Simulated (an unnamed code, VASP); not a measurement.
## Two plane-wave programs on Hg

INCAR

```
  PREC = Accurate
  ENCUT = 520
  EDIFF = 1E-7
  ISMEAR = 0
  SIGMA = 0.05
  LREAL = F
  LASPH = T
  NELM = 60
  ALGO = Fast
  ISIF = 2
  LWAVE = F
  LCHARG = F
  GGA = PE
  NBANDS = 19
```

File KPOINTS:

```
regular mesh
0
Gamma
  12 8 12
```

Contents of POSCAR:

```
Hg
1.0
    3.3376300988      0.0000000000      0.0494246278
    0.0000000000      5.7373493277      0.0000000000
   -1.6183796753      0.0000000000      2.9656717978
Hg
2
Direct
    0.6859167877      0.2500000000      0.7891501896
    0.3140832123      0.7500000000      0.2108498104
```

Input for the unnamed code:

```yaml
crystal:
  lattice:
    - [3.3376300988, 0.0, 0.0494246278]
    - [0.0, 5.7373493277, 0.0]
    - [-1.6183796753, 0.0, 2.9656717978]
  atoms:
    - { symbol: Hg, position: [0.6859167877, 0.25, 0.7891501896] }
    - { symbol: Hg, position: [0.3140832123, 0.75, 0.2108498104] }
basis:
  ecutwfc: 420
kpoints:
  mp_grid: { grid: [12, 8, 12] }
hamiltonian:
  xc: pbe
scf:
  occupations: { method: gaussian, width: 0.05 }
output:
  forces: true
  stress: true
  eigenvalues: true
```

Alike in both runs: task single point; functional PBE; k mesh 12 × 8 × 12; occupations gaussian, width 0.05 eV; no spin polarisation.

|  | VASP | unnamed code |
| --- | --- | --- |
| version | VASP 6.6.1 | unnamed code |
| potentials or method | VASP PAW PBE potentials, release 64 (Hg) | scalar-relativistic, plane waves, PAW |
| plane-wave cutoff (eV) | 520 | 420 |
| valence electrons in the cell | 24 | 40 |

```tsv
	VASP	unnamed code	unnamed code less VASP
gap on the k mesh at the Fermi level (eV)	none	none	-
pressure (GPa)	0.7	0.6	-0.10
traceless stress, the component that is largest in VASP (GPa)	-0.52	-0.50	+0.015
```

A gap of «none» marks a metal or a gap that the smearing closes. VASP's potentials hold 24 valence electrons a cell and the unnamed code's 40, so a difference there can come from the potentials and not from the codes.

Spin-orbit coupling is off throughout.

Cost of the runs:

- unnamed code: 9 s of wall time on 1 thread (processor not recorded), started by `dft run input.yaml --threads 1 --pin off --max-ram 1331MiB --backend cpu --events-out ev --progress --plain --runs-dir out`.

Each time is that of a single run on a host shared with other jobs, which can slow it. A time includes anything else that the run computed. The unnamed code was a development build.
